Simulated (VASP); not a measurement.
# WS2 in VASP: a series of runs

WS2 is run at these levels: PBEsol, PBEsol+D3(BJ), PBEsol+D4; tasks: single point, relaxation of cell and atoms.

Program: VASP 6.6.1. These are calculated values, not measurements. Logs are shortened: lines on timing, memory, paths and dates and some standing lists are left out, and cuts for length are marked.

## Step 1: The cell of the first run

The cell holds a slab with vacuum, 3 atoms: a = 3.146 Å, b = 3.146 Å, c = 16.953 Å, α = 90.00°, β = 90.00°, γ = 120.00°.

## Step 2: Single point, PBEsol

The input, INCAR:

```
  ALGO = Normal
  EDIFF = 1E-7
  ENCUT = 520
  GGA = PS
  ISIF = 2
  ISMEAR = -1
  LASPH = True
  LCHARG = False
  LREAL = False
  LWAVE = False
  NBANDS = 20
  NELM = 100
  PREC = Accurate
  SIGMA = 0.05
```

The input, KPOINTS:

```
k-points
0
Gamma
  10 10 2
```

The input, POSCAR:

```
WS2
1.0
    3.1458030177      0.0000000000      0.0000000000
   -1.5729015089      2.7243453287      0.0000000000
    0.0000000000      0.0000000000     16.9534366673
W S
1 2
Direct
    0.0000000000      0.0000000000      0.0000000000
    0.3333333333      0.6666666667      0.0924219077
    0.3333333333      0.6666666667      0.9075780923
```

Potentials or basis: VASP PAW PBE potentials, release 64 (W_sv, S).

Launch:

```console
$ cat potpaw_PBE.64/W_sv/POTCAR potpaw_PBE.64/S/POTCAR > POTCAR
$ mpirun -np 1 vasp_std > vasp.out
```

OUTCAR:

```text
EDIFF = 1E-7
   ENCUT = 520
   GGA = PS
   ISIF = 2
   ISMEAR = -1
   LASPH = True
   LREAL = False
   NELM = 100
   PREC = Accurate

 ion  position               nearest neighbor table
   1  0.000  0.000  0.000-   2 2.40   3 2.40   2 2.40   3 2.40   2 2.40   3 2.40
   2  0.333  0.667  0.092-   1 2.40   1 2.40   1 2.40
   3  0.333  0.667  0.908-   1 2.40   1 2.40   1 2.40

  LATTYP: Found a hexagonal cell.
 ALAT       =     3.1458030177
 C/A-ratio  =     5.3892238554

  Lattice vectors:

 A1 = (   3.1458030177,   0.0000000000,   0.0000000000)
 A2 = (  -1.5729015089,   2.7243453287,   0.0000000000)
 A3 = (   0.0000000000,   0.0000000000,  16.9534366673)

Analysis of symmetry for initial positions (statically):
=====================================================================
 Subroutine PRICEL returns:
 Original cell was already a primitive cell.

 Routine SETGRP: Setting up the symmetry group for a
 hexagonal supercell.

 Subroutine GETGRP returns: Found 12 space group operations
 (whereof 12 operations were pure point group operations)
 out of a pool of 24 trial point group operations.

The static configuration has the point symmetry D_3h.

Analysis of symmetry for dynamics (positions and initial velocities):
=====================================================================
 Subroutine PRICEL returns:
 Original cell was already a primitive cell.

 Routine SETGRP: Setting up the symmetry group for a
 hexagonal supercell.

 Subroutine GETGRP returns: Found 12 space group operations
 (whereof 12 operations were pure point group operations)
 out of a pool of 24 trial point group operations.

The dynamic configuration has the point symmetry D_3h.

 Subroutine INISYM returns: Found 12 space group operations
 (whereof 12 operations are pure point group operations),
 and found     1 'primitive' translations

----------------------------------------------------------------------------------------

                                     Primitive cell

  volume of cell :     145.2953

  direct lattice vectors                    reciprocal lattice vectors
     3.145803018  0.000000000  0.000000000     0.317883858  0.183530331  0.000000000
    -1.572901509  2.724345329  0.000000000     0.000000000  0.367060662  0.000000000
     0.000000000  0.000000000 16.953436667     0.000000000  0.000000000  0.058985091

  length of vectors
     3.145803018  3.145803018 16.953436667     0.367060662  0.367060662  0.058985091

  position of ions in fractional coordinates (direct lattice)
     0.000000000  0.000000000  0.000000000
     0.333333333  0.666666667  0.092421908
     0.333333333  0.666666667  0.907578092

  ion indices of the primitive-cell ions
   primitive index   ion index
                 1           1
                 2           2
                 3           3

----------------------------------------------------------------------------------------

 KPOINTS: k-points

Automatic generation of k-mesh.
 Grid dimensions read from file:
 generate k-points for:   10   10    2

 Generating k-lattice:

  Cartesian coordinates                     Fractional coordinates (reciprocal lattice)
     0.031788386  0.018353033  0.000000000     0.100000000 -0.000000000  0.000000000
     0.000000000  0.036706066  0.000000000     0.000000000  0.100000000  0.000000000
     0.000000000  0.000000000  0.029492545     0.000000000  0.000000000  0.500000000

  Length of vectors
     0.036706066  0.036706066  0.029492545

  Shift w.r.t. Gamma in fractional coordinates (k-lattice)
     0.000000000  0.000000000  0.000000000

 Subroutine IBZKPT returns following result:
 ===========================================

 Found     28 irreducible k-points:

 Following reciprocal coordinates:
            Coordinates               Weight
  0.000000  0.000000  0.000000      1.000000
  0.100000 -0.000000  0.000000      6.000000
  0.200000 -0.000000  0.000000      6.000000
  0.300000  0.000000  0.000000      6.000000
  0.400000 -0.000000  0.000000      6.000000
  0.500000  0.000000  0.000000      3.000000
[... 16 lines left out ...]
  0.300000  0.100000  0.500000     12.000000
  0.400000  0.100000  0.500000     12.000000
 [... further k-points ...]
   k-points           NKPTS =     28   k-points in BZ     NKDIM =     28   number of bands    NBANDS=     20
   number of dos      NEDOS =    301   number of ions     NIONS =      3
   total plane-waves  NPLWV =  72576
   dimension x,y,z NGX =    24 NGY =   24 NGZ =  126
   dimension x,y,z NGXF=    48 NGYF=   48 NGZF=  252
   ions per type =               1   2
   NGX,Y,Z   is equivalent  to a cutoff of  12.68, 12.68, 12.36 a.u.
   NGXF,Y,Z  is equivalent  to a cutoff of  25.37, 25.37, 24.71 a.u.
 SYSTEM =  unknown system
   PREC   = accura    normal or accurate (medium, high low for compatibility)
   ISTART =      0    job   : 0-new  1-cont  2-samecut
   ICHARG =      2    charge: 1-file 2-atom 10-const
   ISPIN  =      1    spin polarized calculation?
   LNONCOLLINEAR =      F non collinear calculations
   LSORBIT =      F    spin-orbit coupling
   LASPH  =      T    aspherical Exc in radial PAW
   ENCUT  =  520.0 eV  38.22 Ry    6.18 a.u.   5.85  5.85 31.52*2*pi/ulx,y,z
   NELM   =    100;   NELMIN=  2; NELMDL= -5     # of ELM steps
   EDIFF  = 0.1E-06   stopping-criterion for ELM
   LREAL  =      F    real-space projection
   EDIFFG = 0.1E-05   stopping-criterion for IOM
   NSW    =      0    number of steps for IOM
   IBRION =     -1    ionic relax: 0-MD 1-quasi-New 2-CG
   NFREE  =      0    steps in history (QN), initial steepest desc. (CG)
   ISIF   =      2    stress and relaxation
   ISYM   =      2    0-nonsym 1-usesym 2-fastsym
   POTIM  = 0.5000    time-step for ionic-motion
   TEBEG  =    0.0;   TEEND  =   0.0 temperature during run
   PSTRESS=    0.0 pullay stress
   NELECT =      26.0000    total number of electrons
   NUPDOWN=      -1.0000    fix difference up-down
   EMIN   =  10.00;   EMAX   =-10.00  energy-range for DOS
   EFERMI =   0.00;   METHOD = LEGACY
   ISMEAR =    -1;   SIGMA  =   0.05  broadening in eV -4-tet -1-fermi 0-gaus
   EFERMI_NEDOS =   21; number of points for ismear=-14 and -15
   IALGO  =     38    algorithm
   IMIX   =      4    mixing-type and parameters
     AMIX     =   0.40;   BMIX     =  1.00
     AMIX_MAG =   1.60;   BMIX_MAG =  1.00
  volume/ion in A,a.u.               =      48.43       326.83
  Fermi-wavevector in a.u.,A,eV,Ry     =   0.922533  1.743335 11.579483  0.851068
  Thomas-Fermi vector in A             =   2.048071
   LORBIT       =      0    0 simple, 1 ext, 2 COOP (PROOUT), +10 PAW based schemes
   GGA     = PS    functional components
   LHFCALC =     F    Hartree Fock is set to
   AEXX    =    0.0000 exact exchange contribution
   IVDW    =     0    specifies the selected vdW correction
   LEPSILON=     F    determine dielectric tensor
   LRPA    =     F    only Hartree local field effects (RPA)
 non-spin polarized calculation
  energy-cutoff  :      520.00
  volume of cell :      145.30
 maximum number of plane-waves:      3938
 NGX is ok and might be reduce to    24
   NGX = 11   NGY = 11   NGZ = 63

 number of electron      25.9999998 magnetization

 Free energy of the ion-electron system (eV)
  ---------------------------------------------------
  ext. energy  EPLUGINS =         0.00000000
  ---------------------------------------------------
  free energy    TOTEN  =       -25.24914548 eV

  energy without entropy =      -25.24914548  energy(sigma->0) =      -25.24914548

 E-fermi :  -0.1882     XC(G=0):  -4.6007

 val. band max:       -1.2804461951   @ k =   0.0000   0.0000   0.0000
 cond. band min:       0.9680753126   @ k =   0.2000   0.1000   0.0000
 fundamental gap:      2.2485215077
 Fermi energy:        -0.1881786577

 k-point     1 :       0.0000    0.0000    0.0000
  band No.  band energies     occupation
      1     -75.0521      2.00000
      2     -39.3303      2.00000
      3     -39.1359      2.00000
      4     -39.1359      2.00000
      5     -16.0378      2.00000
      6     -14.3444      2.00000
[... 12 lines left out ...]
     19       4.4023      0.00000
     20       4.5084      0.00000

 k-point     2 :       0.1000   -0.0000    0.0000
  band No.  band energies     occupation
      1     -75.0501      2.00000
      2     -39.3236      2.00000
      3     -39.1732      2.00000
      4     -39.1446      2.00000
      5     -15.8642      2.00000
      6     -14.2805      2.00000
[... 12 lines left out ...]
     19       4.6038      0.00000
     20       5.1049      0.00000

 k-point     3 :       0.2000   -0.0000    0.0000
  band No.  band energies     occupation
      1     -75.0451      2.00000
      2     -39.3059      2.00000
      3     -39.2696      2.00000
      4     -39.1670      2.00000
      5     -15.3812      2.00000
      6     -14.1035      2.00000
[... 12 lines left out ...]
     19       5.1728      0.00000
     20       6.0263      0.00000

 k-point     4 :       0.3000    0.0000    0.0000
  band No.  band energies     occupation
      1     -75.0390      2.00000
      2     -39.3867      2.00000
      3     -39.2839      2.00000
      4     -39.1947      2.00000
      5     -14.7050      2.00000
      6     -13.8609      2.00000
[... 12 lines left out ...]
     19       5.9467      0.00000
     20       6.2821      0.00000

 k-point     5 :       0.4000   -0.0000    0.0000
  band No.  band energies     occupation
      1     -75.0340      2.00000
      2     -39.4797      2.00000
      3     -39.2661      2.00000
      4     -39.2169      2.00000
      5     -14.0546      2.00000
      6     -13.6395      2.00000
[... 12 lines left out ...]
     19       6.3489      0.00000
     20       6.4943      0.00000
[... 353 lines left out ...]
      6     -14.1596      2.00000
[... 12 lines left out ...]
     19       4.9029      0.00000
     20       6.1660      0.00000

 k-point    22 :       0.2000    0.1000    0.5000
  band No.  band energies     occupation
      1     -75.0411      2.00000
      2     -39.3375      2.00000
      3     -39.2915      2.00000
      4     -39.1944      2.00000
      5     -14.9520      2.00000
      6     -13.9464      2.00000
[... 12 lines left out ...]
     19       5.5910      0.00000
     20       6.8327      0.00000

 k-point    23 :       0.3000    0.1000    0.5000
  band No.  band energies     occupation
      1     -75.0355      2.00000
      2     -39.4357      2.00000
      3     -39.2716      2.00000
      4     -39.2262      2.00000
      5     -14.2741      2.00000
      6     -13.7052      2.00000
[... 12 lines left out ...]
     19       6.4305      0.00000
     20       6.4563      0.00000

 k-point    24 :       0.4000    0.1000    0.5000
  band No.  band energies     occupation
      1     -75.0321      2.00000
      2     -39.4955      2.00000
      3     -39.2593      2.00000
      4     -39.2457      2.00000
      5     -13.7789      2.00000
      6     -13.5374      2.00000
[... 12 lines left out ...]
     19       7.0597      0.00000
     20       7.1060      0.00000

 [... further k-points ...]
[... 5 lines left out ...]
  --------------------------------------------------------------------------------------
  -------------------------------------------------------------------------------------
  Total        0.0350399      0.0350399      0.0365198     -0.0000000      0.0000000      0.0000000
  in kB        0.3863866      0.3863866      0.4027058     -0.0000000      0.0000000      0.0000000
  external PRESSURE =       0.3918263 kB  Pullay stress =       0.0000000 kB

 VOLUME and BASIS-vectors are now :
 -----------------------------------------------------------------------------
  energy-cutoff  :      520.00
  volume of cell :      145.30
      direct lattice vectors                 reciprocal lattice vectors
     3.145803018  0.000000000  0.000000000     0.317883858  0.183530331  0.000000000
    -1.572901509  2.724345329  0.000000000     0.000000000  0.367060662  0.000000000
     0.000000000  0.000000000 16.953436667     0.000000000  0.000000000  0.058985091

 POSITION                                       TOTAL-FORCE (eV/Angst)
 -----------------------------------------------------------------------------------
      0.00000      0.00000      0.00000         0.000000      0.000000      0.000000
     -0.00000      1.81623      1.56687        -0.000000      0.000000      0.020671
     -0.00000      1.81623     15.38657        -0.000000      0.000000     -0.020671
 -----------------------------------------------------------------------------------
    total drift:                                0.000000     -0.000000     -0.000000

  FREE ENERGIE OF THE ION-ELECTRON SYSTEM (eV)
  ---------------------------------------------------
  free  energy   TOTEN  =       -25.2491454823 eV

  energy  without entropy=      -25.2491454822  energy(sigma->0) =      -25.24914548
```

Wall time 84 s (1 thread of Intel Xeon Platinum 8488C (Sapphire Rapids), shared host); peak memory 0.27 GiB.

Results:

| Item | Value |
| --- | --- |
| Free energy | -25.2491 eV |
| Largest force | 0.021 eV/Å |
| Band gap on the k mesh | 2.25 eV (least direct gap 2.30 eV) |

Forces on the atoms (eV/Å):
```
W    0.000  0.000  0.000
S    0.000  0.000  0.021
S    0.000  0.000 -0.021
```

Caveat: there is no dipole correction, which matters where the two faces differ; the PAW data sets were made with another functional, which shifts forces and pressure a little; spin-orbit coupling is left out, which moves the levels of the heavy elements.

[end of part 1 of 3]
